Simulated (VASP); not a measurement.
A run of VASP 6.6.1 is set up as follows.

File INCAR:

```
ALGO     = Normal         # electronic algorithm
EDIFF    = 1E-6           # SCF threshold, eV
ENCUT    = 500            # plane-wave cutoff, eV
GGA      = PE             # functional
GGA_COMPAT= F            
ISIF     = 2              # what is computed and relaxed
ISMEAR   = 0              # smearing method
LASPH    = T              # aspherical terms in the spheres
LCHARG   = F              # write CHGCAR
LREAL    = F              # projectors in reciprocal space
LWAVE    = F              # write WAVECAR
NBANDS   = 30             # bands
NELM     = 120            # most SCF steps
PREC     = Accurate       # precision mode
SIGMA    = 0.2            # smearing width, eV
```

KPOINTS

```
k-points
0
Gamma
  3 3 3
```

The input POSCAR:

```
GaS5
1.0
    4.6601659992      0.0000000000      0.0000000000
   -2.3300829996      4.0358221411      0.0000000000
    0.0000000000      0.0000000000      7.3489789753
Ga S
1 5
Direct
    0.0000000000      0.0000000000      0.0000000000
    0.2614091323      0.0000000000      0.5000000000
    0.7385908677      0.7385908677      0.5000000000
    0.0000000000      0.2614091323      0.5000000000
    0.3333333333      0.6666666667      0.0000000000
    0.6666666667      0.3333333333      0.0000000000
```

Potentials or basis: VASP PAW PBE potentials, release 64 (Ga_d, S).

Launch:

```sh
$ cat potpaw_PBE.64/Ga_d/POTCAR potpaw_PBE.64/S/POTCAR > POTCAR
$ mpirun -np 1 vasp_std > vasp.out
```

Problem. Predict the band gap on the k mesh.

Solution. Zero (an odd number of electrons rules out a gap without spin polarisation).

Problem. Estimate the pressure.

Solution. 0.2 GPa.

Stress tensor (GPa, compression positive):
```
0.00 0.00 0.00
0.00 0.00 0.00
0.00 0.00 0.48
```

Caveat: the k points lie up to 0.52 Å⁻¹ apart, too coarse for converged energies and pressures of a metal; an odd number of electrons without spin polarisation forces a metal; a magnetic or distorted state may lie lower.

Cost: the PBE single point behind this (6 atoms in its input) took 34 s of wall time on one MPI rank of Intel Xeon 8481C. The host was shared, so the time is rough.
